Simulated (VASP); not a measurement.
Here is a VASP 6.6.1 calculation.

Contents of INCAR:

```
SYSTEM = MoSe2
PREC     = Accurate       ! precision mode
ENCUT    = 400            ! plane-wave cutoff, eV
EDIFF    = 1E-6           ! SCF threshold, eV
ISMEAR   = 0              ! smearing method
SIGMA    = 0.1            ! smearing width, eV
LREAL    = .False.        ! projectors in reciprocal space
LASPH    = .True.         ! aspherical terms in the spheres
NELM     = 120            ! most SCF steps
ALGO     = Normal         ! electronic algorithm
ISIF     = 2              ! what is computed and relaxed
LWAVE    = .False.        ! write WAVECAR
LCHARG   = .False.        ! write CHGCAR
LDIPOL   = .True.       
IDIPOL   = 3            
DIPOL    = 0.5 0.5 0.500
GGA      = PE             ! functional
IVDW     = 12             ! dispersion correction
NBANDS   = 20             ! bands
GGA_COMPAT= .False.      
NELMDL   = -8
```

KPOINTS

```
Automatic mesh
0
Gamma
  15 15 1
  0 0 0
```

The input POSCAR:

```
MoSe2
1.0
    3.1260000000      0.0000000000      0.0000000000
   -1.5630000000      2.7071954122      0.0000000000
    0.0000000000      0.0000000000     32.0000000000
Mo Se
1 2
Direct
    0.0000000000      0.0000000000      0.5000000000
    0.3333333333      0.6666666667      0.5577812500
    0.6666666667      0.3333333333      0.4422187500
```

Potentials or basis: VASP PAW PBE potentials, release 64 (Mo_sv, Se).

The run is started by

```bash
$ cat potpaw_PBE.64/Mo_sv/POTCAR potpaw_PBE.64/Se/POTCAR > POTCAR
$ mpirun -np 1 vasp_std > vasp.out
```

Q: What does it give for the band gap on the k mesh?

A: Zero (bands 13 and 14 overlap by 0.24 eV).

Q: Estimate the largest force.

A: 0.895 eV/Å.

Q: Estimate the dispersion energy per atom.

A: -0.369 eV.

Forces on the atoms (eV/Å):
```
Mo   0.000  0.000  0.000
Se   0.000  0.000 -0.895
Se   0.000  0.000  0.895
```

The PBE+D3(BJ) single point behind this (3 atoms in its input) needed 5.8 min of wall time on one MPI rank of AMD EPYC 7R13. The host was shared, so the time is rough.
